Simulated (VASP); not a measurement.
The system is Pt2Cl.

```
CELL_PARAMETERS angstrom
2.83157 0.00000 0.00000
-1.41578 2.45221 0.00000
0.00000 0.00000 7.15084
ATOMIC_POSITIONS crystal
Pt 0.33333 0.66667 0.62578
Pt 0.00000 0.00000 0.30715
Cl 0.00000 0.00000 0.98659
```

The cell was generated, and may not be a known phase.

| Item | Value |
| --- | --- |
| Program | VASP 6.6.1 |
| Task | relaxation of cell and atoms |
| Functional | PBE |
| Potentials or basis | VASP PAW PBE potentials, release 64 (Pt, Cl) |
| Cutoff | 500 eV |
| k mesh | 6 × 6 × 4 |
| Occupations | gaussian, width 0.1 eV |
| Spin | no spin polarisation |

At the start: pressure 1.7 GPa; volume 16.55 Å³/atom.

Where does the relaxation end?

Over 23 steps the energy falls by 24.4 meV/atom and the volume is 17.83 Å³/atom (+7.7 %); space group P3m1 (No. 156, to 0.1 Å) before and after.

The path:
```tsv
step	energy change (eV)	largest force (eV/Å)	pressure (GPa)	volume (Å³)
1	0.0000	0.1157	1.67	49.65
2	-0.0072	0.4461	-2.36	50.90
3	-0.0114	0.2818	-0.93	50.42
4	-0.0197	0.3191	0.26	50.15
5	-0.0215	0.3489	1.15	49.96
6	-0.0276	0.3184	1.08	50.12
7	-0.0433	0.2042	1.00	50.61
8	-0.0582	0.3398	1.53	51.58
9	-0.0660	0.2381	-1.27	53.00
10	-0.0662	0.2327	-0.94	52.82
11	-0.0708	0.0844	-0.31	52.96
12	-0.0710	0.0935	-0.15	52.99
13	-0.0715	0.0355	0.34	52.89
14	-0.0715	0.0282	0.40	52.88
15	-0.0719	0.0158	0.25	52.97
16	-0.0721	0.0610	0.06	53.11
17	-0.0723	0.0581	-0.03	53.17
18	-0.0725	0.0810	-0.28	53.35
19	-0.0726	0.0811	-0.25	53.36
20	-0.0728	0.0804	-0.16	53.39
21	-0.0730	0.0855	0.03	53.44
22	-0.0731	0.0657	0.06	53.45
23	-0.0733	0.0228	0.13	53.48
```

Final structure:
```yaml
crystal:
  lattice:
    - [2.80373, 0.00000, 0.00000]
    - [-1.40186, 2.42810, 0.00000]
    - [0.00000, 0.00000, 7.85592]
  atoms:
    - { symbol: Pt, position: [0.33333, 0.66667, 0.59951] }
    - { symbol: Pt, position: [0.00000, 0.00000, 0.30590] }
    - { symbol: Cl, position: [0.00000, 0.00000, 0.01411] }
```

Caveat: the k points lie up to 0.43 Å⁻¹ apart in the final cell, too coarse for converged energies and pressures of a metal.

Time and hardware: the PBE cell relaxation behind this (3 atoms in its input) took 4.6 min on one MPI rank of Intel Xeon 8481C. The command was `mpirun -np 1 vasp_std > vasp.out`. The host was shared with other jobs.
